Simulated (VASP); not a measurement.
# Ta (Im-3m) in VASP: elastic constants with LDA

Aim: the elastic constants of Ta with LDA.

Program: VASP 6.6.1. These are calculated values, not measurements. Logs are shortened: lines on timing, memory, paths and dates and some standing lists are left out, and cuts for length are marked.

## Step 1: The cell of the first run

It takes space group Im-3m (No. 229, cubic). Conventional cell: a = 3.249 Å, b = 3.249 Å, c = 3.249 Å, α = 90.00°, β = 90.00°, γ = 90.00°. Within 3.7 Å of Ta (site symmetry m-3m) lie 14 Ta at 2.81 to 3.25 Å.

## Step 2: Elastic constants, LDA

The input, INCAR:

```
SYSTEM = Ta
  PREC = Accurate
  ENCUT = 600
  EDIFF = 1E-8
  ISMEAR = -1
  SIGMA = 0.08
  LREAL = .FALSE.
  LASPH = .TRUE.
  NELM = 60
  ALGO = Normal
  ISIF = 3
  LWAVE = .FALSE.
  LCHARG = .FALSE.
  IBRION = 6
  NFREE = 2
  POTIM = 0.015
  NSW = 1
```

The input, KPOINTS:

```
Automatic mesh
0
G
  24 24 24
  0 0 0
```

The input, POSCAR:

```
Ta
1.0
   -1.6244396033      1.6244396033      1.6244396033
    1.6244396033     -1.6244396033      1.6244396033
    1.6244396033      1.6244396033     -1.6244396033
Ta
1
Direct
    0.0000000000      0.0000000000      0.0000000000
```

Potentials or basis: VASP PAW LDA potentials, release 64 (Ta_pv).

On the command line:

```
cat potpaw_LDA.64/Ta_pv/POTCAR > POTCAR
mpirun -np 1 vasp_std > vasp.out
```

OUTCAR:

```text
SYSTEM = Ta
   PREC = Accurate
   ENCUT = 600
   EDIFF = 1E-8
   ISMEAR = -1
   LREAL = .FALSE.
   LASPH = .TRUE.
   NELM = 60
   ISIF = 3
   IBRION = 6
   NFREE = 2
   POTIM = 0.015
   NSW = 1

 ion  position               nearest neighbor table
   1  0.000  0.000  0.000-

  LATTYP: Found a body centered cubic cell.
 ALAT       =     3.2488792066

  Lattice vectors:

 A1 = (  -1.6244396033,   1.6244396033,   1.6244396033)
 A2 = (   1.6244396033,  -1.6244396033,   1.6244396033)
 A3 = (   1.6244396033,   1.6244396033,  -1.6244396033)

Analysis of symmetry for initial positions (statically):
=====================================================================
 Subroutine PRICEL returns:
 Original cell was already a primitive cell.

 Routine SETGRP: Setting up the symmetry group for a
 body centered cubic supercell.

 Subroutine GETGRP returns: Found 48 space group operations
 (whereof 48 operations were pure point group operations)
 out of a pool of 48 trial point group operations.

The static configuration has the point symmetry O_h .

Analysis of symmetry for dynamics (positions and initial velocities):
=====================================================================
 Subroutine PRICEL returns:
 Original cell was already a primitive cell.

 Routine SETGRP: Setting up the symmetry group for a
 body centered cubic supercell.

 Subroutine GETGRP returns: Found 48 space group operations
 (whereof 48 operations were pure point group operations)
 out of a pool of 48 trial point group operations.

The dynamic configuration has the point symmetry O_h .

 Subroutine INISYM returns: Found 48 space group operations
 (whereof 48 operations are pure point group operations),
 and found     1 'primitive' translations

----------------------------------------------------------------------------------------

                                     Primitive cell

  volume of cell :      17.1463

  direct lattice vectors                    reciprocal lattice vectors
    -1.624439603  1.624439603  1.624439603     0.000000000  0.307798455  0.307798455
     1.624439603 -1.624439603  1.624439603     0.307798455  0.000000000  0.307798455
     1.624439603  1.624439603 -1.624439603     0.307798455  0.307798455  0.000000000

  length of vectors
     2.813611927  2.813611927  2.813611927     0.435292749  0.435292749  0.435292749

  position of ions in fractional coordinates (direct lattice)
     0.000000000  0.000000000  0.000000000

  ion indices of the primitive-cell ions
   primitive index   ion index
                 1           1

----------------------------------------------------------------------------------------

 KPOINTS: Automatic mesh

Automatic generation of k-mesh.
 Grid dimensions read from file:
 generate k-points for:   24   24   24

 Generating k-lattice:

  Cartesian coordinates                     Fractional coordinates (reciprocal lattice)
     0.000000000  0.012824936  0.012824936     0.041666667  0.000000000  0.000000000
     0.012824936  0.000000000  0.012824936     0.000000000  0.041666667  0.000000000
     0.012824936  0.012824936  0.000000000     0.000000000  0.000000000  0.041666667

  Length of vectors
     0.018137198  0.018137198  0.018137198

  Shift w.r.t. Gamma in fractional coordinates (k-lattice)
     0.000000000  0.000000000  0.000000000

 Subroutine IBZKPT returns following result:
 ===========================================

 Found    413 irreducible k-points:

 Following reciprocal coordinates:
            Coordinates               Weight
  0.000000  0.000000  0.000000      1.000000
  0.041667  0.000000  0.000000     12.000000
  0.083333  0.000000  0.000000     12.000000
  0.125000  0.000000  0.000000     12.000000
  0.166667  0.000000  0.000000     12.000000
  0.208333  0.000000  0.000000     12.000000
[... 16 lines left out ...]
  0.416667  0.041667  0.000000     48.000000
  0.458333  0.041667  0.000000     48.000000
 [... further k-points ...]
   k-points           NKPTS =    413   k-points in BZ     NKDIM =    413   number of bands    NBANDS=      9
   number of dos      NEDOS =    301   number of ions     NIONS =      1
   total plane-waves  NPLWV =  13824
   dimension x,y,z NGX =    24 NGY =   24 NGZ =   24
   dimension x,y,z NGXF=    48 NGYF=   48 NGZF=   48
   ions per type =               1
   NGX,Y,Z   is equivalent  to a cutoff of  14.18, 14.18, 14.18 a.u.
[... 18 lines left out ...]
   ISYM   =      2    0-nonsym 1-usesym 2-fastsym
   POTIM  = 0.0150    time-step for ionic-motion
   TEBEG  =    0.0;   TEEND  =   0.0 temperature during run
   PSTRESS=    0.0 pullay stress
   NELECT =      11.0000    total number of electrons
   NUPDOWN=      -1.0000    fix difference up-down
   EMIN   =  10.00;   EMAX   =-10.00  energy-range for DOS
   EFERMI =   0.00;   METHOD = LEGACY
   ISMEAR =    -1;   SIGMA  =   0.08  broadening in eV -4-tet -1-fermi 0-gaus
   EFERMI_NEDOS =   21; number of points for ismear=-14 and -15
   IALGO  =     38    algorithm
   IMIX   =      4    mixing-type and parameters
     AMIX     =   0.40;   BMIX     =  1.00
     AMIX_MAG =   1.60;   BMIX_MAG =  1.00
  volume/ion in A,a.u.               =      17.15       115.71
  Fermi-wavevector in a.u.,A,eV,Ry     =   1.411938  2.668175 27.124135  1.993568
  Thomas-Fermi vector in A             =   2.533738
   LORBIT       =      0    0 simple, 1 ext, 2 COOP (PROOUT), +10 PAW based schemes
   GGA     = CA    functional components
   LHFCALC =     F    Hartree Fock is set to
   AEXX    =    0.0000 exact exchange contribution
   IVDW    =     0    specifies the selected vdW correction
   LEPSILON=     F    determine dielectric tensor
   LRPA    =     F    only Hartree local field effects (RPA)
 finite differences with symmetry
 non-spin polarized calculation
  energy-cutoff  :      600.00
  volume of cell :       17.15
 maximum number of plane-waves:       603
   NGX = 11   NGY = 11   NGZ = 11

--------------------------------------- Ionic step        1  -------------------------------------------

 number of electron      10.9999999 magnetization

 Free energy of the ion-electron system (eV)
  ---------------------------------------------------
  ext. energy  EPLUGINS =         0.00000000
  ---------------------------------------------------
  free energy    TOTEN  =       -12.84078804 eV

  energy without entropy =      -12.81461412  energy(sigma->0) =      -12.82770108

------------------------ aborting loop because EDIFF is reached ----------------------------------------

  FORCE on cell =-STRESS in cart. coord.  units (eV):
  Direction    XX          YY          ZZ          XY          YZ          ZX
  --------------------------------------------------------------------------------------
  -------------------------------------------------------------------------------------
  Total        0.2020483      0.2020483      0.2020483      0.0000000      0.0000000      0.0000000
  in kB       18.8797037     18.8797037     18.8797037      0.0000000      0.0000000      0.0000000
  external PRESSURE =      18.8797037 kB  Pullay stress =       0.0000000 kB
[... 86 lines left out ...]
  FREE ENERGIE OF THE ION-ELECTRON SYSTEM (eV)
  ---------------------------------------------------
  free  energy   TOTEN  =       -12.8338297267 eV

  energy  without entropy=      -12.8079451874  energy(sigma->0) =      -12.82088746

[... ionic steps 4 to 12 ...]

--------------------------------------- Ionic step       13  -------------------------------------------

 number of electron      10.9999999 magnetization

------------------------ aborting loop because EDIFF is reached ----------------------------------------
[... 65 lines left out ...]
--------------------------------------- Ionic step       15  -------------------------------------------

 number of electron      11.0000000 magnetization

 Free energy of the ion-electron system (eV)
  ---------------------------------------------------
  ext. energy  EPLUGINS =         0.00000000
  ---------------------------------------------------
  free energy    TOTEN  =       -12.84078875 eV

  energy without entropy =      -12.81461484  energy(sigma->0) =      -12.82770179

 E-fermi :   5.8150     XC(G=0): -13.0476

 val. band max:        5.8079042443   @ k =  -0.4167  -0.4167   0.0417
 cond. band min:       5.8155410518   @ k =  -0.1667   0.1667   0.0417
 fundamental gap:      0.0076368075
 Fermi energy:         5.8150393495

 k-point     1 :       0.0000    0.0000    0.0000
  band No.  band energies     occupation
      1     -26.8888      2.00000
      2     -26.8888      2.00000
      3     -26.8888      2.00000
      4      -2.2100      2.00000
      5       6.4822      0.00048
      6       6.4822      0.00048
      7       6.4822      0.00048
      8       9.9191      0.00000
      9       9.9191      0.00000
[... 265 lines left out ...]
 k-point    24 :       0.4583    0.0417    0.0000
  band No.  band energies     occupation
      1     -28.2788      2.00000
      2     -27.3441      2.00000
      3     -26.9101      2.00000
      4       1.2822      2.00000
      5       4.1019      2.00000
      6       7.6051      0.00000
      7       9.8118      0.00000
      8      10.9661      0.00000
      9      14.0640      0.00000

 [... further k-points ...]
[... 5 lines left out ...]
  --------------------------------------------------------------------------------------
  -------------------------------------------------------------------------------------
  Total        0.2019334      0.2019334      0.2019334      0.0000000      0.0000000      0.0000000
  in kB       18.8689631     18.8689631     18.8689631      0.0000000      0.0000000      0.0000000
  external PRESSURE =      18.8689631 kB  Pullay stress =       0.0000000 kB
[... 16 lines left out ...]
  FREE ENERGIE OF THE ION-ELECTRON SYSTEM (eV)
  ---------------------------------------------------
  free  energy   TOTEN  =       -12.8407887488 eV

  energy  without entropy=      -12.8146148365  energy(sigma->0) =      -12.82770179

 INTERNAL STRAIN TENSORS FROM STRAINED CELLS
 ============================================

 INTERNAL STRAIN TENSOR FOR ION    1 for displacements in x,y,z  (eV/Angst):
          X           Y           Z          XY          YZ          ZX
  --------------------------------------------------------------------------------
  x     0.00000     0.00000    -0.00000     0.00000     0.00000    -0.00000
  y    -0.00000     0.00000     0.00000     0.00000    -0.00000    -0.00000
  z     0.00000     0.00000     0.00000     0.00000     0.00000     0.00000

 INTERNAL STRAIN TENSORS FROM DISPLACED ATOMS
 ============================================

 INTERNAL STRAIN TENSOR FOR ION    1 for displacements in x,y,z  (eV/Angst):
          X           Y           Z          XY          YZ          ZX
  --------------------------------------------------------------------------------
  x     0.00000     0.00000     0.00000     0.00000     0.00000     0.00000
  y     0.00000     0.00000     0.00000     0.00000     0.00000     0.00000
  z     0.00000     0.00000     0.00000     0.00000     0.00000     0.00000

 Eigenvectors and eigenvalues of the dynamical matrix
 ----------------------------------------------------

   1 f/i=    0.000000 THz     0.000000 2PiTHz    0.000000 cm-1     0.000000 meV
             X         Y         Z           dx          dy          dz
      0.000000  0.000000  0.000000     0.995037   -0.099504    0.000000

   2 f/i=    0.000000 THz     0.000000 2PiTHz    0.000000 cm-1     0.000000 meV
             X         Y         Z           dx          dy          dz
      0.000000  0.000000  0.000000    -0.099504   -0.995037    0.000000

   3 f/i=    0.000000 THz     0.000000 2PiTHz    0.000000 cm-1     0.000000 meV
             X         Y         Z           dx          dy          dz
      0.000000  0.000000  0.000000     0.000000    0.000000    1.000000

--------------------------------------------------------------------------------------------------------

 ELASTIC MODULI CONTR FROM IONIC RELAXATION (kBar)
 Direction    XX          YY          ZZ          XY          YZ          ZX
 --------------------------------------------------------------------------------
 XX           0.0000      0.0000      0.0000      0.0000      0.0000      0.0000
 YY           0.0000      0.0000      0.0000      0.0000      0.0000      0.0000
 ZZ           0.0000      0.0000      0.0000      0.0000      0.0000      0.0000
 XY           0.0000      0.0000      0.0000      0.0000      0.0000      0.0000
 YZ           0.0000      0.0000      0.0000      0.0000      0.0000      0.0000
 ZX           0.0000      0.0000      0.0000      0.0000      0.0000      0.0000
 --------------------------------------------------------------------------------

 TOTAL ELASTIC MODULI (kBar)
 Direction    XX          YY          ZZ          XY          YZ          ZX
 --------------------------------------------------------------------------------
 XX        3148.2544   1793.1502   1793.1502     -0.0000      0.0000      0.0000
 YY        1793.1502   3148.2544   1793.1502     -0.0000      0.0000     -0.0000
 ZZ        1793.1502   1793.1502   3148.2544      0.0000     -0.0000     -0.0000
 XY          -0.0000     -0.0000      0.0000    745.9523      0.0000      0.0000
 YZ           0.0000      0.0000     -0.0000      0.0000    745.9523      0.0000
 ZX           0.0000     -0.0000     -0.0000      0.0000      0.0000    745.9523
 --------------------------------------------------------------------------------
```

Wall time 65 min (1 thread of Intel Xeon 8259CL, shared host); peak memory 1.3 GiB.

Results:

* Elastic constants C11, C12, C44: 317, 181, 75 GPa
* Voigt bulk modulus: 226 GPa

Elastic tensor in Voigt notation (GPa, in the Cartesian axes of the cell as first typed):
```
317 181 181   0   0   0
181 317 181   0   0   0
181 181 317   0   0   0
  0   0   0  75   0   0
  0   0   0   0  75   0
  0   0   0   0   0  75
```

Clamped-ion elastic tensor (GPa):
```
317 181 181   0   0   0
181 317 181   0   0   0
181 181 317   0   0   0
  0   0   0  75   0   0
  0   0   0   0  75   0
  0   0   0   0   0  75
```

Pressure term: the cell is under a pressure of 1.9 GPa, the mean of the first three numbers on OUTCAR's first "in kB" line. With IBRION = 6, VASP's tables follow a convention in which the nine constants of the upper-left block (C11, C12, …, C33) lack the cell's pressure, while stability, moduli and sound speeds follow from the slopes of stress against strain, which include it. So 1.9 GPa was added to those nine, and the others, such as C44, are unchanged. That makes C11 317 GPa in place of 315, and the Voigt bulk modulus 226 GPa in place of 224. The table in the OUTCAR excerpt is as VASP printed it.

Caveat: the cell is under stress, which shifts elastic constants; spin-orbit coupling is left out, which moves the levels of the heavy elements.
